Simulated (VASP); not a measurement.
**GaP: single point with r2SCAN**

The system is GaP.

```
Ga P
1.0
     0.00000    2.79338    2.86151
     2.79338    0.00000    2.86151
     2.79338    2.79338    0.00000
Ga P
1 1
Cartesian
  0.0000 0.0000 0.0000
  4.1901 4.1901 4.2923
```

This cell differs from its parent crystal: strain +0.025 along x and y, +0.050 along z.

```json
{"Program": "VASP 6.6.1", "Task": "single point", "Functional": "r2SCAN", "Potentials or basis": "VASP PAW PBE potentials, release 64 (Ga_d, P)", "Cutoff": "520 eV", "k mesh": "8 × 8 × 8", "Occupations": "gaussian, width 0.05 eV", "Spin": "no spin polarisation"}
```

| Quantity | Value |
| --- | --- |
| Pressure | -6.9 GPa |
| Band gap on the k mesh | 1.45 eV |

Stress tensor (GPa, compression positive):
```
-6.27  0.00  0.00
 0.00 -6.27  0.00
 0.00  0.00 -8.24
```

Levels at points of the mesh, in eV from the valence-band top:
```tsv
k point	band 6	band 7	band 8	band 9	band 10	band 11	band 12	band 13
(0.00, 0.00, 0.00)	-12.35	-0.14	0.00	0.00	1.45	4.14	4.14	4.20
(0.50, 0.00, 0.00)	-10.50	-6.35	-1.17	-0.98	1.66	4.95	5.10	8.53
(0.50, 0.50, 0.00)	-9.76	-6.65	-2.40	-2.40	2.16	2.26	10.54	10.54
(0.50, 0.00, 0.50)	-9.67	-6.50	-2.57	-2.55	2.00	2.03	10.48	10.51
```

It took 2.2 min on 1 thread of Intel(R) Xeon(R) Platinum 8488C (Sapphire Rapids), with other jobs on the host, peak memory 0.19 GiB.

Caveat: the cell differs from its parent crystal (strain +0.025 along x and y, +0.050 along z); the cell stands under tension; the PAW data sets were made with another functional, which shifts forces and pressure a little. A k mesh can miss the band edges.
